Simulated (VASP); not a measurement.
# Si in VASP: further runs

Si is run at these levels: HSE06, PBE-based screened hybrid with 25 % exact exchange; tasks: single point.

Everything below comes from runs of VASP 6.6.1. Logs are shortened: lines on timing, memory, paths and dates and some standing lists are left out, and cuts for length are marked.

## Step 1: The cell of the first run

The typed cell holds 1 atom: a = 2.858 Å, b = 2.580 Å, c = 2.452 Å, α = 89.91°, β = 90.15°, γ = 123.62°.

## Step 2: Single point, HSE06

POSCAR reads:

```
Si
1.0
    2.8581243849      0.0032354707     -0.0033796531
   -1.4308698596      2.1465990718      0.0026213273
   -0.0037322264     -0.0010405358      2.4519313108
Si
1
Direct
    0.0000000000      0.0000000000      0.0000000000
```

INCAR.step1 reads:

```
SYSTEM = Si
PREC     = Accurate       ! precision mode
ENCUT    = 520            ! plane-wave cutoff, eV
EDIFF    = 1E-5           ! SCF threshold, eV
ISMEAR   = -1             ! smearing method
SIGMA    = 0.05           ! smearing width, eV
LREAL    = .False.        ! projectors in reciprocal space
LASPH    = .True.         ! aspherical terms in the spheres
NELM     = 100            ! most SCF steps
ALGO     = Normal         ! electronic algorithm
ISIF     = 2              ! what is computed and relaxed
LWAVE    = .True.         ! write WAVECAR
LCHARG   = .False.        ! write CHGCAR
NBANDS   = 8              ! bands
GGA      = PE             ! functional
```

INCAR.step2 reads:

```
SYSTEM = Si
PREC     = Accurate       ! precision mode
ENCUT    = 520            ! plane-wave cutoff, eV
EDIFF    = 1E-7           ! SCF threshold, eV
ISMEAR   = -1             ! smearing method
SIGMA    = 0.05           ! smearing width, eV
LREAL    = .False.        ! projectors in reciprocal space
LASPH    = .True.         ! aspherical terms in the spheres
NELM     = 100            ! most SCF steps
ALGO     = Normal         ! electronic algorithm
ISIF     = 2              ! what is computed and relaxed
LWAVE    = .False.        ! write WAVECAR
LCHARG   = .False.        ! write CHGCAR
GGA      = PE             ! functional
LHFCALC  = .True.         ! exact exchange
HFSCREEN = 0.2079         ! screening, 1/A
PRECFOCK = Normal       
NBANDS   = 8              ! bands
ISTART   = 1
```

KPOINTS reads:

```
Automatic mesh
0
Gamma
  6 6 6
  0 0 0
```

Potentials or basis: VASP PAW PBE potentials, release 64 (Si).

Launch:

```bash
cat potpaw_PBE.64/Si/POTCAR > POTCAR
cp INCAR.step1 INCAR
mpirun -np 1 vasp_std > vasp.out
cp INCAR.step2 INCAR
mpirun -np 1 vasp_std > vasp.out
```

OUTCAR:

```text
SYSTEM = Si
   PREC = Accurate
   ENCUT = 520
   EDIFF = 1E-7
   ISMEAR = -1
   LREAL = .False.
   LASPH = .True.
   NELM = 100
   ISIF = 2
   GGA = PE
   LHFCALC = .True.
   HFSCREEN = 0.2079
   PRECFOCK = Normal
   ISTART = 1

 ion  position               nearest neighbor table
   1  0.000  0.000  0.000-

  LATTYP: Found a triclinic cell.
 ALAT       =     2.8581282144
 B/A-ratio  =     0.9026129427
 C/A-ratio  =     0.8578811684
 COS(alpha) =     0.0015072472
 COS(beta)  =     0.0027051036
 COS(gamma) =     0.5537057778

  Lattice vectors:

 A1 = (   2.8581243849,   0.0032354707,  -0.0033796531)
 A2 = (   1.4308698596,  -2.1465990718,  -0.0026213273)
 A3 = (   0.0037322264,   0.0010405358,  -2.4519313108)

Analysis of symmetry for initial positions (statically):
=====================================================================
 Subroutine PRICEL returns:
 Original cell was already a primitive cell.

 Routine SETGRP: Setting up the symmetry group for a
 triclinic supercell.

 Subroutine GETGRP returns: Found  2 space group operations
 (whereof  2 operations were pure point group operations)
 out of a pool of  2 trial point group operations.

The static configuration has the point symmetry S_2 .

Analysis of symmetry for dynamics (positions and initial velocities):
=====================================================================
 Subroutine PRICEL returns:
 Original cell was already a primitive cell.

 Routine SETGRP: Setting up the symmetry group for a
 triclinic supercell.

 Subroutine GETGRP returns: Found  2 space group operations
 (whereof  2 operations were pure point group operations)
 out of a pool of  2 trial point group operations.

The dynamic configuration has the point symmetry S_2 .

 Subroutine INISYM returns: Found  2 space group operations
 (whereof  2 operations are pure point group operations),
 and found     1 'primitive' translations

----------------------------------------------------------------------------------------

                                     Primitive cell

  volume of cell :      15.0545

  direct lattice vectors                    reciprocal lattice vectors
     2.858124385  0.003235471 -0.003379653     0.349616737  0.233045101  0.000631070
    -1.430869860  2.146599072  0.002621327    -0.000526727  0.465501834  0.000196745
    -0.003732226 -0.001040536  2.451931311     0.000482462 -0.000176441  0.407842427

  length of vectors
     2.858128214  2.579783518  2.451934372     0.420169347  0.465502174  0.407842751

  position of ions in fractional coordinates (direct lattice)
     0.000000000  0.000000000  0.000000000

  ion indices of the primitive-cell ions
   primitive index   ion index
                 1           1

----------------------------------------------------------------------------------------

 KPOINTS: Automatic mesh

Automatic generation of k-mesh.
 Grid dimensions read from file:
 generate k-points for:    6    6    6

 Generating k-lattice:

  Cartesian coordinates                     Fractional coordinates (reciprocal lattice)
     0.058269456  0.038840850  0.000105178     0.166666667  0.000000000  0.000000000
    -0.000087788  0.077583639  0.000032791    -0.000000000  0.166666667  0.000000000
     0.000080410 -0.000029407  0.067973738     0.000000000  0.000000000  0.166666667

  Length of vectors
     0.070028225  0.077583696  0.067973792

  Shift w.r.t. Gamma in fractional coordinates (k-lattice)
     0.000000000  0.000000000  0.000000000

 Subroutine IBZKPT returns following result:
 ===========================================

 Found    112 irreducible k-points:

 Following reciprocal coordinates:
            Coordinates               Weight
  0.000000  0.000000  0.000000      1.000000
  0.166667  0.000000 -0.000000      2.000000
  0.333333  0.000000 -0.000000      2.000000
  0.500000  0.000000 -0.000000      1.000000
  0.000000  0.166667 -0.000000      2.000000
  0.166667  0.166667 -0.000000      2.000000
[... 16 lines left out ...]
  0.333333  0.000000  0.166667      2.000000
  0.500000  0.000000  0.166667      2.000000
 [... further k-points ...]
   k-points           NKPTS =    112   k-points in BZ     NKDIM =    216   number of bands    NBANDS=      8
   number of dos      NEDOS =    301   number of ions     NIONS =      1
   total plane-waves  NPLWV =   8640
   dimension x,y,z NGX =    24 NGY =   20 NGZ =   18
   dimension x,y,z NGXF=    48 NGYF=   40 NGZF=   36
   ions per type =               1
   NGX,Y,Z   is equivalent  to a cutoff of  13.96, 12.89, 12.20 a.u.
   NGXF,Y,Z  is equivalent  to a cutoff of  27.92, 25.78, 24.41 a.u.
 SYSTEM =  Si
   PREC   = accura    normal or accurate (medium, high low for compatibility)
   ISTART =      1    job   : 0-new  1-cont  2-samecut
   ICHARG =      0    charge: 1-file 2-atom 10-const
   ISPIN  =      1    spin polarized calculation?
   LNONCOLLINEAR =      F non collinear calculations
   LSORBIT =      F    spin-orbit coupling
   LASPH  =      T    aspherical Exc in radial PAW
   ENCUT  =  520.0 eV  38.22 Ry    6.18 a.u.   5.31  4.80  4.56*2*pi/ulx,y,z
   NELM   =    100;   NELMIN=  2; NELMDL=  0     # of ELM steps
   EDIFF  = 0.1E-06   stopping-criterion for ELM
   LREAL  =      F    real-space projection
   EDIFFG = 0.1E-05   stopping-criterion for IOM
   NSW    =      0    number of steps for IOM
   IBRION =     -1    ionic relax: 0-MD 1-quasi-New 2-CG
   NFREE  =      0    steps in history (QN), initial steepest desc. (CG)
   ISIF   =      2    stress and relaxation
   ISYM   =      3    0-nonsym 1-usesym 2-fastsym
   POTIM  = 0.5000    time-step for ionic-motion
   TEBEG  =    0.0;   TEEND  =   0.0 temperature during run
   PSTRESS=    0.0 pullay stress
   NELECT =       4.0000    total number of electrons
   NUPDOWN=      -1.0000    fix difference up-down
   EMIN   =  10.00;   EMAX   =-10.00  energy-range for DOS
   EFERMI =   0.00;   METHOD = LEGACY
   ISMEAR =    -1;   SIGMA  =   0.05  broadening in eV -4-tet -1-fermi 0-gaus
   EFERMI_NEDOS =   21; number of points for ismear=-14 and -15
   IALGO  =     38    algorithm
   IMIX   =      1    mixing-type and parameters
     AMIX     =   0.40;   BMIX     =  1.00
     AMIX_MAG =   1.60;   BMIX_MAG =  1.00
  volume/ion in A,a.u.               =      15.05       101.59
  Fermi-wavevector in a.u.,A,eV,Ry     =   1.052460  1.988862 15.070803  1.107673
  Thomas-Fermi vector in A             =   2.187544
   LORBIT       =      0    0 simple, 1 ext, 2 COOP (PROOUT), +10 PAW based schemes
   GGA     = PE    functional components
   LHFCALC =     T    Hartree Fock is set to
   PRECFOCK=normal    Normal, Fast or Accurate (Low or Medium for compatibility)
   ENCUT4O =  -1.0   cutoff for four orbital integrals eV
   NKREDX  =     1    reduce k-point grid by
   NKREDY  =     1    reduce k-point grid by
   NKREDZ  =     1    reduce k-point grid by
   AEXX    =    0.2500 exact exchange contribution
   HFSCREEN=    0.2079 screening length (either q_TF or 0.3 A-1)
   HFSCREENC=   0.2079 screening length for correlation (either q_TF or 0.3 A-1)
   ENCUTFOCK=  -1.0 apply spherical cutoff to Coloumb kernel
   IVDW    =     0    specifies the selected vdW correction
   LEPSILON=     F    determine dielectric tensor
   LRPA    =     F    only Hartree local field effects (RPA)
 non-spin polarized calculation
  energy-cutoff  :      520.00
  volume of cell :       15.05
 maximum number of plane-waves:       418
 NGX is ok and might be reduce to    24

 number of electron       4.0000000 magnetization

 Free energy of the ion-electron system (eV)
  ---------------------------------------------------
  ext. energy  EPLUGINS =         0.00000000
  ---------------------------------------------------
  free energy    TOTEN  =        -5.89853657 eV

  energy without entropy =       -5.89601286  energy(sigma->0) =       -5.89727471

 E-fermi :   9.5156     XC(G=0):  -9.0294

 val. band max:        9.4988953608   @ k =   0.1667  -0.3333   0.1667
 cond. band min:       9.5321639195   @ k =  -0.1667  -0.1667   0.1667
 fundamental gap:      0.0332685587
 Fermi energy:         9.5156416944

 k-point     1 :       0.0000    0.0000    0.0000
  band No.  band energies     occupation
      1      -6.4097      2.00000
      2      17.7393      0.00000
      3      18.7118      0.00000
      4      18.7927      0.00000
      5      20.1542      0.00000
      6      20.4360      0.00000
      7      24.6801      0.00000
      8      29.2721      0.00000

 k-point     2 :       0.1667    0.0000   -0.0000
  band No.  band energies     occupation
      1      -5.6308      2.00000
      2      12.6426      0.00000
      3      17.5378      0.00000
      4      19.3324      0.00000
      5      19.4184      0.00000
      6      23.6446      0.00000
      7      25.6726      0.00000
      8      31.4601      0.00000

 k-point     3 :       0.3333    0.0000   -0.0000
  band No.  band energies     occupation
      1      -3.3141      2.00000
      2       6.1365      2.00000
      3      16.6351      0.00000
      4      18.3546      0.00000
      5      21.1429      0.00000
      6      24.7230      0.00000
      7      29.0506      0.00000
      8      30.0257      0.00000

 k-point     4 :       0.5000    0.0000   -0.0000
  band No.  band energies     occupation
      1      -0.1628      2.00000
      2       1.4813      2.00000
      3      16.5441      0.00000
      4      17.4610      0.00000
      5      23.1494      0.00000
      6      25.9503      0.00000
      7      26.8982      0.00000
      8      29.3979      0.00000

 k-point     5 :       0.0000    0.1667   -0.0000
  band No.  band energies     occupation
      1      -5.4486      2.00000
      2      14.9861      0.00000
      3      15.2198      0.00000
      4      18.8527      0.00000
      5      19.4812      0.00000
      6      21.9499      0.00000
      7      25.2189      0.00000
      8      30.8069      0.00000
[... 177 lines left out ...]
 k-point    22 :       0.1667    0.0000    0.1667
  band No.  band energies     occupation
      1      -4.8992      2.00000
      2      11.7133      0.00000
      3      14.2479      0.00000
      4      18.5751      0.00000
      5      22.5220      0.00000
      6      25.6828      0.00000
      7      27.6450      0.00000
      8      29.2825      0.00000

 k-point    23 :       0.3333    0.0000    0.1667
  band No.  band energies     occupation
      1      -2.5798      2.00000
      2       6.7650      2.00000
      3      14.4324      0.00000
      4      17.4773      0.00000
      5      20.3931      0.00000
      6      24.1731      0.00000
      7      29.3116      0.00000
      8      31.9009      0.00000

 k-point    24 :       0.5000    0.0000    0.1667
  band No.  band energies     occupation
      1       0.5763      2.00000
      2       2.1730      2.00000
      3      15.8984      0.00000
      4      17.1317      0.00000
      5      20.1090      0.00000
      6      20.8883      0.00000
      7      31.5128      0.00000
      8      31.8597      0.00000

 [... further k-points ...]
[... 5 lines left out ...]
  --------------------------------------------------------------------------------------
  -------------------------------------------------------------------------------------
  Total       -0.0207971     -0.0342168     -0.0434779     -0.0005722     -0.0001040      0.0019170
  in kB       -2.2133344     -3.6415161     -4.6271296     -0.0608967     -0.0110656      0.2040117
  external PRESSURE =      -3.4939934 kB  Pullay stress =       0.0000000 kB

 VOLUME and BASIS-vectors are now :
 -----------------------------------------------------------------------------
  energy-cutoff  :      520.00
  volume of cell :       15.05
      direct lattice vectors                 reciprocal lattice vectors
     2.858124385  0.003235471 -0.003379653     0.349616737  0.233045101  0.000631070
    -1.430869860  2.146599072  0.002621327    -0.000526727  0.465501834  0.000196745
    -0.003732226 -0.001040536  2.451931311     0.000482462 -0.000176441  0.407842427

 POSITION                                       TOTAL-FORCE (eV/Angst)
 -----------------------------------------------------------------------------------
      0.00000      0.00000      0.00000         0.000000      0.000000      0.000000
 -----------------------------------------------------------------------------------
    total drift:                               -0.000003     -0.000013     -0.000002

  FREE ENERGIE OF THE ION-ELECTRON SYSTEM (eV)
  ---------------------------------------------------
  free  energy   TOTEN  =        -5.8985365707 eV

  energy  without entropy=       -5.8960128551  energy(sigma->0) =       -5.89727471
```

It took 6.4 min on 1 thread of AMD EPYC 9R45 (Zen 5), shared host; peak memory 0.2 GiB.

What came out:

```yaml
Free_energy: -5.8985 eV
Pressure: -0.3 GPa
Band_gap_on_the_k_mesh: zero (bands 2 and 3 overlap by 12.80 eV)
```

Levels at points of the mesh, in eV from the Fermi level:
| k point | band 1 | band 2 | band 3 | band 4 | band 5 | band 6 | band 7 |
| --- | --- | --- | --- | --- | --- | --- | --- |
| (0.00, 0.00, 0.00) | -15.93 | 8.22 | 9.20 | 9.28 | 10.64 | 10.92 | 15.16 |
| (0.50, 0.00, 0.00) | -9.68 | -8.03 | 7.03 | 7.95 | 13.63 | 16.43 | 17.38 |
| (0.00, 0.50, 0.00) | -7.49 | -7.24 | 2.26 | 4.71 | 15.15 | 16.91 | 18.81 |
| (0.50, 0.50, 0.00) | -9.67 | -8.03 | 7.02 | 7.94 | 13.64 | 16.43 | 17.38 |
| (0.00, 0.00, 0.50) | -10.28 | -8.26 | 13.29 | 13.75 | 14.95 | 16.05 | 17.54 |
| (0.50, 0.00, 0.50) | -3.51 | -3.36 | -2.93 | 1.48 | 11.11 | 14.36 | 14.41 |
| (0.00, 0.50, 0.50) | -2.84 | -1.82 | -0.27 | 2.29 | 6.53 | 10.50 | 10.83 |
| (0.50, 0.50, 0.50) | -3.51 | -3.35 | -2.92 | 1.48 | 11.10 | 14.35 | 14.40 |

Caveat: the k points lie up to 0.44 Å⁻¹ apart, too coarse for converged energies and pressures of a metal; the PAW data sets were made with another functional, which shifts forces and pressure a little.

## Step 3: Single point, PBE-based screened hybrid with 25 % exact exchange

This run uses another cell than the first one, of 15.17 Å³/atom.

POSCAR reads:

```
Si
1.0
    2.9636510637      0.0041111051      0.0005112135
   -1.4848433668      2.0909950258      0.0009192556
   -0.0003604906     -0.0016588734      2.4462344332
Si
1
Direct
    0.0000000000      0.0000000000      0.0000000000
```

INCAR.step1 reads:

```
SYSTEM = Si
PREC = Accurate
ENCUT = 520
EDIFF = 1E-5
ISMEAR = -1
SIGMA = 0.05
LREAL = .FALSE.
LASPH = .TRUE.
NELM = 80
ALGO = Normal
ISIF = 2
LWAVE = .TRUE.
LCHARG = .FALSE.
NBANDS = 8
GGA = PE
```

INCAR.step2 reads:

```
SYSTEM = Si
PREC = Accurate
ENCUT = 520
EDIFF = 1E-7
ISMEAR = -1
SIGMA = 0.05
LREAL = .FALSE.
LASPH = .TRUE.
NELM = 80
ALGO = Normal
ISIF = 2
LWAVE = .FALSE.
LCHARG = .FALSE.
GGA = PE
LHFCALC = .TRUE.
AEXX = 0.25
HFSCREEN = 0.3
PRECFOCK = Normal
NBANDS = 8
ISTART = 1
```

KPOINTS reads:

```
Automatic mesh
0
G
  6 6 6
  0 0 0
```

Potentials or basis: VASP PAW PBE potentials, release 64 (Si).

Launch:

```bash
cat potpaw_PBE.64/Si/POTCAR > POTCAR
cp INCAR.step1 INCAR
mpirun -np 1 vasp_std > vasp.out
cp INCAR.step2 INCAR
mpirun -np 1 vasp_std > vasp.out
```

It took 6.9 min on 1 thread of AMD EPYC 9R45 (Zen 5), shared host; peak memory 0.2 GiB.

Results (log left out):

* Free energy: -5.7370 eV
* Pressure: -0.3 GPa
* Band gap on the k mesh: zero (bands 2 and 3 overlap by 12.03 eV)

Stress tensor (GPa, compression positive):
```
-0.22  0.01  0.00
 0.01 -0.31  0.01
 0.00  0.01 -0.40
```

Levels at points of the mesh, in eV from the Fermi level:
```csv
k point,band 1,band 2,band 3,band 4,band 5,band 6
"(0.00, 0.00, 0.00)",-15.74,7.99,8.45,9.12,9.54,10.12
"(0.50, 0.00, 0.00)",-9.84,-7.97,7.51,8.18,13.31,16.27
"(0.50, 0.50, 0.00)",-9.84,-7.97,7.52,8.18,13.30,16.27
"(0.00, 0.50, 0.00)",-6.80,-6.78,0.93,3.67,15.37,17.00
"(0.00, 0.00, 0.50)",-10.04,-8.10,12.51,12.71,14.21,15.34
"(0.50, 0.00, 0.50)",-3.54,-3.47,-3.21,1.28,11.63,14.67
"(0.50, 0.50, 0.50)",-3.55,-3.47,-3.21,1.27,11.64,14.67
"(0.00, 0.50, 0.50)",-2.44,-1.43,0.45,2.46,5.17,9.24
```

Caveat: the k points lie up to 0.43 Å⁻¹ apart, too coarse for converged energies and pressures of a metal; the PAW data sets were made with another functional, which shifts forces and pressure a little.

The gap in the log of VASP goes by the Fermi energy; the results here count the filled bands.